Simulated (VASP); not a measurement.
# LiBe (P4/mmm) in VASP: a series of runs, part 2 of 2

VASP 6.6.1.

## Step 3: Single point, PBE

This run uses another cell than the first one, of 11.00 Å³/atom.

The input, INCAR:

```
PREC     = Accurate       # precision mode
ENCUT    = 750            # plane-wave cutoff, eV
EDIFF    = 1E-6           # SCF threshold, eV
ISMEAR   = -1             # smearing method
SIGMA    = 0.05           # smearing width, eV
LREAL    = False          # projectors in reciprocal space
LASPH    = True           # aspherical terms in the spheres
NELM     = 120            # most SCF steps
ALGO     = Normal         # electronic algorithm
ISIF     = 2              # what is computed and relaxed
LWAVE    = False          # write WAVECAR
LCHARG   = False          # write CHGCAR
GGA      = PE             # functional
NBANDS   = 10             # bands
GGA_COMPAT= False
```

The input, KPOINTS:

```
Automatic mesh
0
Gamma
  9 9 9
```

The input, POSCAR:

```
LiBe
1.0
    2.8111530000      0.0000000000      0.0000000000
    0.0000000000      2.8111530000      0.0000000000
    0.0000000000      0.0000000000      2.7830414700
Be Li
1 1
Direct
    0.5000000000      0.5000000000      0.5000000000
    0.0000000000      0.0000000000      0.0000000000
```

Potentials or basis: VASP PAW PBE potentials, release 64 (Be, Li_sv).

The run is started by

```bash
$ cat potpaw_PBE.64/Be/POTCAR potpaw_PBE.64/Li_sv/POTCAR > POTCAR
$ mpirun -np 1 vasp_std > vasp.out
```

OUTCAR:

```text
PREC = Accurate
   ENCUT = 750
   EDIFF = 1E-6
   ISMEAR = -1
   LREAL = False
   LASPH = True
   NELM = 120
   ISIF = 2
   GGA = PE

 ion  position               nearest neighbor table
   1  0.500  0.500  0.500-   2 2.43   2 2.43   2 2.43   2 2.43   2 2.43   2 2.43   2 2.43   2 2.43

   2  0.000  0.000  0.000-   1 2.43   1 2.43   1 2.43   1 2.43   1 2.43   1 2.43   1 2.43   1 2.43

  LATTYP: Found a simple tetragonal cell.
 ALAT       =     2.8111530000
 C/A-ratio  =     0.9900000000

  Lattice vectors:

 A1 = (   2.8111530000,   0.0000000000,   0.0000000000)
 A2 = (   0.0000000000,   2.8111530000,   0.0000000000)
 A3 = (   0.0000000000,   0.0000000000,   2.7830414700)

Analysis of symmetry for initial positions (statically):
=====================================================================
 Subroutine PRICEL returns:
 Original cell was already a primitive cell.

 Routine SETGRP: Setting up the symmetry group for a
 simple tetragonal supercell.

 Subroutine GETGRP returns: Found 16 space group operations
 (whereof 16 operations were pure point group operations)
 out of a pool of 16 trial point group operations.

[... 171 lines left out ...]
      1     -41.6807      2.00000
      2      -3.5807      2.00000
      3       9.0799      0.00000
      4       9.0799      0.00000
      5       9.3867      0.00000
      6      13.6288      0.00000
      7      13.8279      0.00000
      8      21.8370      0.00000
      9      22.8044      0.00000
     10      22.8387      0.00000
[... 287 lines left out ...]
 k-point    24 :       0.4444    0.1111    0.1111
  band No.  band energies     occupation
      1     -41.6572      2.00000
      2      -0.8353      2.00000
      3       1.2642      2.00000
      4      10.1154      0.00000
      5      11.4001      0.00000
      6      13.8807      0.00000
      7      15.9667      0.00000
      8      19.5236      0.00000
      9      20.0658      0.00000
     10      21.2644      0.00000

 [... further k-points ...]

------------------------ aborting loop because EDIFF is reached ----------------------------------------

  FORCE on cell =-STRESS in cart. coord.  units (eV):
  Direction    XX          YY          ZZ          XY          YZ          ZX
  --------------------------------------------------------------------------------------
  -------------------------------------------------------------------------------------
  Total        0.1503365      0.1503365      0.0137302      0.0000000      0.0000000      0.0000000
  in kB       10.9518212     10.9518212      1.0002240      0.0000000      0.0000000      0.0000000
  external PRESSURE =       7.6346221 kB  Pullay stress =       0.0000000 kB

 VOLUME and BASIS-vectors are now :
 -----------------------------------------------------------------------------
  energy-cutoff  :      750.00
  volume of cell :       21.99
      direct lattice vectors                 reciprocal lattice vectors
     2.811153000  0.000000000  0.000000000     0.355725925  0.000000000  0.000000000
     0.000000000  2.811153000  0.000000000     0.000000000  0.355725925  0.000000000
     0.000000000  0.000000000  2.783041470     0.000000000  0.000000000  0.359319116

 POSITION                                       TOTAL-FORCE (eV/Angst)
 -----------------------------------------------------------------------------------
      1.40558      1.40558      1.39152         0.000000      0.000000      0.000000
      0.00000      0.00000      0.00000         0.000000      0.000000      0.000000
 -----------------------------------------------------------------------------------
    total drift:                               -0.000000     -0.000000     -0.000000

  FREE ENERGIE OF THE ION-ELECTRON SYSTEM (eV)
  ---------------------------------------------------
  free  energy   TOTEN  =        -4.9206196843 eV

  energy  without entropy=       -4.9111668235  energy(sigma->0) =       -4.91589325
```

OSZICAR:

```text
N       E                     dE             d eps       ncg     rms          rms(c)
DAV:   1     0.391603698866E+01    0.39160E+01   -0.19666E+03  1500   0.518E+02
DAV:   2    -0.457040929950E+01   -0.84864E+01   -0.80072E+01  2114   0.857E+01
DAV:   3    -0.491072463376E+01   -0.34032E+00   -0.33516E+00  1968   0.115E+01
DAV:   4    -0.492551899486E+01   -0.14794E-01   -0.14770E-01  2182   0.182E+00
DAV:   5    -0.492567895985E+01   -0.15996E-03   -0.15993E-03  1882   0.134E-01    0.604E-01
DAV:   6    -0.492153221321E+01    0.41467E-02   -0.15488E-03  2322   0.196E-01    0.381E-01
DAV:   7    -0.492068674209E+01    0.84547E-03   -0.39152E-03  1924   0.339E-01    0.555E-02
DAV:   8    -0.492061992763E+01    0.66814E-04   -0.17130E-04  1956   0.933E-02    0.769E-03
DAV:   9    -0.492061968427E+01    0.24336E-06   -0.73436E-06  1740   0.246E-02
   1 F= -.49206197E+01 E0= -.49158933E+01  d E =-.945286E-02
```

It used 14 s of CPU time on 1 thread of Intel Xeon 8481C, on a shared host.

Results:

```yaml
Free_energy: -4.9206 eV
Pressure: 0.8 GPa
Band_gap_on_the_k_mesh: zero (an odd number of electrons rules out a gap without spin polarisation)
```
